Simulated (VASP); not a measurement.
# SiC8 in VASP: single point with PBE+D3(BJ)

Aim: the single point of SiC8 with PBE+D3(BJ).

All numbers are computed with VASP 6.6.1; they aren't measurements. Logs are shortened: lines on timing, memory, paths and dates and some standing lists are left out, and cuts for length are marked.

## Step 1: The cell of the first run

The cell holds a slab with vacuum, 9 atoms: a = 4.931 Å, b = 4.931 Å, c = 17.400 Å, α = 90.00°, β = 90.00°, γ = 120.00°.

## Step 2: Single point, PBE+D3(BJ), collinear spin

INCAR

```
PREC = Accurate
ENCUT = 520
EDIFF = 1E-7
ISMEAR = 0
SIGMA = 0.1
LREAL = False
LASPH = True
NELM = 150
ALGO = Normal
ISIF = 2
LWAVE = False
LCHARG = True
ISPIN = 2
MAGMOM = 0 0 0 0 0 0 0 0 2
LORBIT = 11
LDIPOL = True
IDIPOL = 3
DIPOL = 0.5 0.5 0.246
GGA = PE
IVDW = 12
LELF = True
LVHAR = True
LVACPOTAV = True
NBANDS = 32
```

KPOINTS

```
regular mesh
0
Gamma
  6 6 1
```

POSCAR

```
SiC8
1.0
    4.9313048819      0.0000000000      0.0000000000
   -2.4656524409      4.2706353015      0.0000000000
    0.0000000000      0.0000000000     17.4000331942
C Si
8 1
Direct
    0.3333333333      0.1666666667      0.2298865266
    0.3333333333      0.6666666667      0.2298865266
    0.8333333333      0.1666666667      0.2298865266
    0.8333333333      0.6666666667      0.2298865266
    0.1666666667      0.3333333333      0.2298846189
    0.1666666667      0.8333333333      0.2298846189
    0.6666666667      0.3333333333      0.2298846189
    0.6666666667      0.8333333333      0.2298846189
    0.3333333333      0.3333333333      0.3735644134
```

Potentials or basis: VASP PAW PBE potentials, release 64 (C, Si).

On the command line:

```console
> cat potpaw_PBE.64/C/POTCAR potpaw_PBE.64/Si/POTCAR > POTCAR
> mpirun -np 1 vasp_std > vasp.out
```

OUTCAR:

```text
PREC = Accurate
   ENCUT = 520
   EDIFF = 1E-7
   ISMEAR = 0
   LREAL = False
   LASPH = True
   NELM = 150
   ISIF = 2
   ISPIN = 2
   LORBIT = 11
   GGA = PE
   IVDW = 12
 IVDW          = 12

 ion  position               nearest neighbor table
   1  0.333  0.167  0.230-   5 1.42   6 1.42   7 1.42
   2  0.333  0.667  0.230-   6 1.42   5 1.42   8 1.42
   3  0.833  0.167  0.230-   7 1.42   8 1.42   5 1.42
   4  0.833  0.667  0.230-   8 1.42   7 1.42   6 1.42
   5  0.167  0.333  0.230-   1 1.42   2 1.42   3 1.42
   6  0.167  0.833  0.230-   2 1.42   1 1.42   4 1.42
   7  0.667  0.333  0.230-   3 1.42   4 1.42   1 1.42
   8  0.667  0.833  0.230-   4 1.42   3 1.42   2 1.42
   9  0.333  0.333  0.374-

  LATTYP: Found a hexagonal cell.
 ALAT       =     4.9313048819
 C/A-ratio  =     3.5284845717

  Lattice vectors:

 A1 = (   4.9313048819,   0.0000000000,   0.0000000000)
 A2 = (  -2.4656524409,   4.2706353015,   0.0000000000)
 A3 = (   0.0000000000,   0.0000000000,  17.4000331942)

Analysis of symmetry for initial positions (statically):
=====================================================================
 Subroutine PRICEL returns:
 Original cell was already a primitive cell.

 Routine SETGRP: Setting up the symmetry group for a
 hexagonal supercell.

 Subroutine GETGRP returns: Found  2 space group operations
 (whereof  2 operations were pure point group operations)
 out of a pool of 24 trial point group operations.

The static configuration has the point symmetry C_1h.

Analysis of symmetry for dynamics (positions and initial velocities):
=====================================================================
 Subroutine PRICEL returns:
 Original cell was already a primitive cell.

 Routine SETGRP: Setting up the symmetry group for a
 hexagonal supercell.

 Subroutine GETGRP returns: Found  2 space group operations
 (whereof  2 operations were pure point group operations)
 out of a pool of 24 trial point group operations.

The dynamic configuration has the point symmetry C_1h.

Analysis of structural, dynamic, and magnetic symmetry:
=====================================================================
 Subroutine PRICEL returns:
 Original cell was already a primitive cell.

 Routine SETGRP: Setting up the symmetry group for a
 hexagonal supercell.

 Subroutine GETGRP returns: Found  2 space group operations
 (whereof  2 operations were pure point group operations)
 out of a pool of 24 trial point group operations.

The overall configuration has the point symmetry C_1h.

 Subroutine INISYM returns: Found  2 space group operations
 (whereof  2 operations are pure point group operations),
 and found     1 'primitive' translations

----------------------------------------------------------------------------------------

                                     Primitive cell

  volume of cell :     366.4413

  direct lattice vectors                    reciprocal lattice vectors
     4.931304882  0.000000000  0.000000000     0.202786083  0.117078599  0.000000000
    -2.465652441  4.270635301  0.000000000     0.000000000  0.234157199  0.000000000
     0.000000000  0.000000000 17.400033194     0.000000000  0.000000000  0.057471155

  length of vectors
     4.931304882  4.931304882 17.400033194     0.234157199  0.234157199  0.057471155

  position of ions in fractional coordinates (direct lattice)
     0.333333333  0.166666667  0.229886527
     0.333333333  0.666666667  0.229886527
     0.833333333  0.166666667  0.229886527
     0.833333333  0.666666667  0.229886527
     0.166666667  0.333333333  0.229884619
     0.166666667  0.833333333  0.229884619
     0.666666667  0.333333333  0.229884619
     0.666666667  0.833333333  0.229884619
     0.333333333  0.333333333  0.373564413

  ion indices of the primitive-cell ions
   primitive index   ion index
                 1           1
                 2           2
                 3           3
[... 55 lines left out ...]
   NGXF,Y,Z  is equivalent  to a cutoff of  26.97, 26.97, 26.75 a.u.
 SYSTEM =  unknown system
   PREC   = accura    normal or accurate (medium, high low for compatibility)
   ISTART =      0    job   : 0-new  1-cont  2-samecut
   ICHARG =      2    charge: 1-file 2-atom 10-const
   ISPIN  =      2    spin polarized calculation?
   LNONCOLLINEAR =      F non collinear calculations
   LSORBIT =      F    spin-orbit coupling
   LASPH  =      T    aspherical Exc in radial PAW
   ENCUT  =  520.0 eV  38.22 Ry    6.18 a.u.   9.17  9.17 32.35*2*pi/ulx,y,z
   NELM   =    150;   NELMIN=  2; NELMDL= -5     # of ELM steps
   EDIFF  = 0.1E-06   stopping-criterion for ELM
   LREAL  =      F    real-space projection
   EDIFFG = 0.1E-05   stopping-criterion for IOM
   NSW    =      0    number of steps for IOM
   IBRION =     -1    ionic relax: 0-MD 1-quasi-New 2-CG
   NFREE  =      0    steps in history (QN), initial steepest desc. (CG)
   ISIF   =      2    stress and relaxation
   ISYM   =      2    0-nonsym 1-usesym 2-fastsym
   POTIM  = 0.5000    time-step for ionic-motion
   TEBEG  =    0.0;   TEEND  =   0.0 temperature during run
   PSTRESS=    0.0 pullay stress
   NELECT =      36.0000    total number of electrons
   NUPDOWN=      -1.0000    fix difference up-down
   EMIN   =  10.00;   EMAX   =-10.00  energy-range for DOS
   EFERMI =   0.00;   METHOD = LEGACY
   ISMEAR =     0;   SIGMA  =   0.10  broadening in eV -4-tet -1-fermi 0-gaus
   EFERMI_NEDOS =   21; number of points for ismear=-14 and -15
   IALGO  =     38    algorithm
   IMIX   =      4    mixing-type and parameters
     AMIX     =   0.40;   BMIX     =  1.00
     AMIX_MAG =   1.60;   BMIX_MAG =  1.00
  volume/ion in A,a.u.               =      40.72       274.76
  Fermi-wavevector in a.u.,A,eV,Ry     =   0.755395  1.427490  7.763781  0.570622
  Thomas-Fermi vector in A             =   1.853280
   LORBIT       =     11    0 simple, 1 ext, 2 COOP (PROOUT), +10 PAW based schemes
   GGA     = PE    functional components
   LHFCALC =     F    Hartree Fock is set to
   AEXX    =    0.0000 exact exchange contribution
   IVDW    =    12    specifies the selected vdW correction
   LEPSILON=     F    determine dielectric tensor
   LRPA    =     F    only Hartree local field effects (RPA)
 spin polarized calculation
 Gauss-broadening in eV      SIGMA  =   0.10
  energy-cutoff  :      520.00
  volume of cell :      366.44
 maximum number of plane-waves:      9900
 NGX is ok and might be reduce to    40
   NGX = 19   NGY = 19   NGZ = 65

 dipolmoment           0.000000      0.000000     -0.001047 electrons x Angstroem

 number of electron      35.9999997 magnetization       1.8649854

 dipolmoment           0.000000      0.000000      0.017735 electrons x Angstroem

 Free energy of the ion-electron system (eV)
  ---------------------------------------------------
  ext. energy  EPLUGINS =         0.00000000
  ---------------------------------------------------
  free energy    TOTEN  =       -74.98331528 eV

  energy without entropy =      -74.96889257  energy(sigma->0) =      -74.97610392

 E-fermi :  -1.2844     XC(G=0):  -3.3181

 val. band max:       -1.2890845697   @ k =   0.0000   0.0000   0.0000
 cond. band min:      -1.2794511766   @ k =   0.3333  -0.0000   0.0000
 fundamental gap:      0.0096333931
 Fermi energy:        -1.2844260618

 spin component 1

 k-point     1 :       0.0000    0.0000    0.0000
  band No.  band energies     occupation
      1     -21.6753      1.00000
      2     -16.5062      1.00000
      3     -16.4282      1.00000
      4     -16.3323      1.00000
      5     -15.4110      1.00000
      6     -15.3471      1.00000
[... 418 lines left out ...]
     29       4.3948      0.00000
     30       4.9106      0.00000
 Fermi energy:        -1.2844260618

 spin component 2

 k-point     1 :       0.0000    0.0000    0.0000
  band No.  band energies     occupation
      1     -21.6318      1.00000
      2     -16.4701      1.00000
      3     -16.3910      1.00000
      4     -16.2734      1.00000
      5     -15.3689      1.00000
      6     -15.3140      1.00000
[... 418 lines left out ...]
     29       4.7681      0.00000
     30       5.1696      0.00000
 [bands above 30 left out]

------------------------ aborting loop because EDIFF is reached ----------------------------------------

 Edisp (eV)   -1.04464

 E8    (eV) :    -0.3474

  FORCE on cell =-STRESS in cart. coord.  units (eV):
  Direction    XX          YY          ZZ          XY          YZ          ZX
  --------------------------------------------------------------------------------------
  -------------------------------------------------------------------------------------
  Total       1.51334     2.09365    -0.39698     0.50256    -0.44246    -0.25546
  in kB       6.61672     9.15398    -1.73572     2.19733    -1.93457    -1.11692
  external pressure =        4.68 kB  Pullay stress =        0.00 kB

 VOLUME and BASIS-vectors are now :
 -----------------------------------------------------------------------------
  energy-cutoff  :      520.00
  volume of cell :      366.44
      direct lattice vectors                 reciprocal lattice vectors
     4.931304882  0.000000000  0.000000000     0.202786083  0.117078599  0.000000000
    -2.465652441  4.270635301  0.000000000     0.000000000  0.234157199  0.000000000
     0.000000000  0.000000000 17.400033194     0.000000000  0.000000000  0.057471155

 POSITION                                       TOTAL-FORCE (eV/Angst)
 -----------------------------------------------------------------------------------
      1.23283      0.71177      4.00003         0.229451     -0.210084      0.401594
     -0.00000      2.84709      4.00003        -0.112500      0.531326     -0.051849
      3.69848      0.71177      4.00003        -0.401759     -0.208259     -0.137203
      2.46565      2.84709      4.00003         0.069573      0.129276     -0.143671
      0.00000      1.42355      4.00000        -0.296663      0.093669      0.401594
     -1.23283      3.55886      4.00000         0.020522     -0.452063     -0.137203
      2.46565      1.42355      4.00000         0.516392      0.168235     -0.051849
      1.23283      3.55886      4.00000         0.077169      0.124890     -0.143671
      0.82188      1.42355      6.50003        -0.102185     -0.176989     -0.137744
 -----------------------------------------------------------------------------------
    total drift:                               -0.000006      0.000045     -0.000103

  FREE ENERGIE OF THE ION-ELECTRON SYSTEM (eV)
  ---------------------------------------------------
  free  energy   TOTEN  =       -76.0279553566 eV

  energy  without entropy=      -76.0135326479  energy(sigma->0) =      -76.02074400

 vacuum level on the upper side and lower side of the slab         2.390         2.238

 total charge

# of ion       s       p       d       tot
------------------------------------------
    1        0.864   1.786   0.000   2.650
    2        0.863   1.786   0.000   2.649
    3        0.861   1.792   0.000   2.653
    4        0.862   1.787   0.000   2.649
    5        0.864   1.786   0.000   2.650
    6        0.861   1.792   0.000   2.653
    7        0.863   1.786   0.000   2.649
    8        0.862   1.787   0.000   2.649
    9        0.956   0.556   0.000   1.512
--------------------------------------------------
tot          7.856  14.858   0.000  22.714

 magnetization (x)

# of ion       s       p       d       tot
------------------------------------------
    1       -0.000  -0.002   0.000  -0.002
    2        0.001   0.014   0.000   0.015
    3        0.002   0.025   0.000   0.026
    4        0.001   0.023   0.000   0.025
    5       -0.000  -0.002   0.000  -0.002
    6        0.002   0.025   0.000   0.026
    7        0.001   0.014   0.000   0.015
    8        0.001   0.023   0.000   0.025
    9        0.008   0.473   0.000   0.481
--------------------------------------------------
tot          0.017   0.593   0.000   0.610
```

Run time: 7.7 min. Hardware: 1 thread of AMD EPYC 9R45 (Zen 5), shared host; peak memory 0.76 GiB.

Results:

- Free energy: -76.0280 eV
- Largest force: 0.546 eV/Å
- Net moment: 1.86 μB per cell
- Site moments: C -0.00, +0.01, +0.03 (each value once); Si +0.48 μB
- Valence electrons inside the program's atomic spheres: C 2.65; Si 1.51
- Dispersion energy per atom: -0.116 eV

Forces in eV/Å, atoms in the order of the input:
```
C    0.229 -0.210  0.402
C   -0.113  0.531 -0.052
C   -0.402 -0.208 -0.137
C    0.070  0.129 -0.144
C   -0.297  0.094  0.402
C    0.021 -0.452 -0.137
C    0.516  0.168 -0.052
C    0.077  0.125 -0.144
Si  -0.102 -0.177 -0.138
```

Levels at points of the mesh, in eV from the Fermi level:
Spin up:
```
           k point  band 15  band 16  band 17  band 18  band 19  band 20  band 21  band 22  band 23  band 24
(0.00, 0.00, 0.00)    -3.59    -3.53    -3.19    -0.70    -0.07     0.00     1.16     1.16     1.45     2.90
(0.50, 0.00, 0.00)    -5.79    -3.91    -3.70    -1.07     0.01     0.61     1.93     1.99     4.58     4.67
(0.50, 0.50, 0.00)    -5.85    -3.89    -3.69    -1.05    -0.05     0.81     1.81     1.89     4.61     4.68
```
Spin down:
```csv
k point,band 13,band 14,band 15,band 16,band 17,band 18,band 19,band 20,band 21,band 22
"(0.00, 0.00, 0.00)",-3.83,-3.83,-3.41,-3.37,-3.05,0.10,0.49,0.55,1.55,2.17
"(0.50, 0.00, 0.00)",-5.93,-5.76,-5.10,-3.74,-3.51,0.38,1.19,1.40,2.18,2.23
"(0.50, 0.50, 0.00)",-5.86,-5.82,-5.12,-3.70,-3.50,0.27,1.44,1.66,1.93,2.05
```

Caveat: a moment this small can come from the mesh or the smearing.
